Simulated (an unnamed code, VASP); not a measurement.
## Two plane-wave programs on TiN

```
Ti N
1.0
     0.00000    2.11250    2.11250
     2.11250    0.00000    2.11250
     2.11250    2.11250    0.00000
Ti N
1 1
Cartesian
  0.0000 0.0000 0.0000
  2.1125 2.1125 2.1125
```

Alike in both runs: task single point; functional r2SCAN; k mesh 8 × 8 × 8; occupations gaussian, width 0.03 eV; collinear spin; Hubbard terms Ti d U = 3.0 eV.

```csv
,VASP,unnamed code
version,VASP 6.6.1,unnamed code
potentials or method,"VASP PAW PBE potentials, release 64 (Ti_sv, N_h)","PAW, plane waves, scalar-relativistic"
plane-wave cutoff (eV),1460,500
valence electrons in the cell,17,17
```

```csv
,VASP,unnamed code,unnamed code less VASP
pressure (GPa),13.0,7.2,-5.81
net moment per atom (μB),0.09,0.17,+0.078
size of the moment on the site where the two differ most (μB),0.15,0.24,+0.088
```

VASP's potentials were made for PBE, not for r2SCAN. Site moments also hang on the region over which each program counts them. The programs project onto different local orbitals, so the same U acts differently, and such runs can settle in different states. The unnamed code's warnings: filled band counts differ across k points, lower free energy seen, stability check not made.

How long it took:

|  | VASP | unnamed code |
| --- | --- | --- |
| wall time | not given | 8.6 s |
| run on | 1 core | 2 threads |
| processor | AMD EPYC 7R43 (Zen 3) | Arm Neoverse V1 |
| launch command | `mpirun -np 1 vasp_std > vasp.out` | `dft run input.yaml --threads 2 --pin off --max-ram 5120MiB --backend cpu --events-out ev --progress --plain --runs-dir out` |

Each run was timed once on a host shared with other jobs, which can slow it. A run may also have computed things that aren't shown. The unnamed code was a development build.
